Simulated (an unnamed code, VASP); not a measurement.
# AlN in VASP and in the unnamed code

File INCAR:

```
ALGO = Normal
EDIFF = 1E-7
EDIFFG = -0.002
ENCUT = 520
GGA = PS
GGA_COMPAT = F
IBRION = 2
ISIF = 2
ISMEAR = 0
LASPH = T
LCHARG = F
LREAL = F
LWAVE = F
NELM = 120
NELMIN = 4
NSW = 60
PREC = Accurate
SIGMA = 0.02
```

File KPOINTS:

```
k-points
0
Gamma
  8 8 4
```

Contents of POSCAR:

```
AlN
1.0
    3.1447209502      0.0000000000      0.0000000000
   -1.5723604751      2.6897026833      0.0000000000
    0.0000000000      0.0000000000      4.9706222048
Al N
2 2
Direct
    0.3333333333      0.6666666667     -0.0000069372
    0.6666666667      0.3333333333      0.4999930628
    0.3333333333      0.6666666667      0.3820069372
    0.6666666667      0.3333333333      0.8820069372
```

Input for the unnamed code:

```yaml
crystal:
  lattice:
    - [3.1447209502, 0.0, 0.0]
    - [-1.5723604751, 2.6897026833, 0.0]
    - [0.0, 0.0, 4.9706222048]
  atoms:
    - { symbol: Al, position: [0.3333333333, 0.6666666667, -6.9372e-06] }
    - { symbol: Al, position: [0.6666666667, 0.3333333333, 0.4999930628] }
    - { symbol: "N", position: [0.3333333333, 0.6666666667, 0.3820069372] }
    - { symbol: "N", position: [0.6666666667, 0.3333333333, 0.8820069372] }
basis:
  ecutwfc: 420
kpoints:
  mp_grid: { grid: [8, 8, 4] }
hamiltonian:
  xc: pbesol
  pseudopotentials: { kind: paw, paw: { folder: soft_1 } }
scf:
  occupations: { method: gaussian, width: 0.02 }
output:
  forces: true
  stress: true
  eigenvalues: true
relax:
  adjacent_minimum: "off"
  f_tol: 0.002
  max_steps: 40
```

Change from the starting cell: strained cell.

Alike in both runs: task relaxation of the atoms; functional PBEsol; k mesh 8 × 8 × 4; occupations gaussian, width 0.02 eV; no spin polarisation.

|  | VASP | unnamed code |
| --- | --- | --- |
| version | VASP 6.6.1 | unnamed code |
| potentials or method | VASP PAW PBE potentials, release 64 (Al, N) | scalar-relativistic, plane waves, PAW |
| plane-wave cutoff (eV) | 520 | 420 |
| valence electrons in the cell | 16 | 16 |

```tsv
	VASP	unnamed code	unnamed code less VASP
gap on the k mesh at the Fermi level, each at its own relaxed structure (eV)	4.04	4.02	-0.016
```

VASP's potentials were made for PBE, not for PBEsol, and the unnamed code warns of the same on its side. The unnamed code's warnings: stress scf threshold loose.

Cost of the runs:

|  | VASP | unnamed code |
| --- | --- | --- |
| wall time | not given | 2.1 s |
| run on | 1 core | 8 threads |
| processor | Intel Xeon 8259CL | AMD EPYC 7R43 (Zen 3) |
| launch command | `mpirun -np 1 vasp_std > vasp.out` | `dft run input.yaml --threads 8 --pin off --max-ram 22528MiB --backend cpu --events-out ev --progress --plain --runs-dir out` |

Each time is that of a single run on a shared host, so it is rough. The unnamed code's time covers its whole relaxation, of 5 steps. The unnamed code was a development build. These times show the scale of the cost.
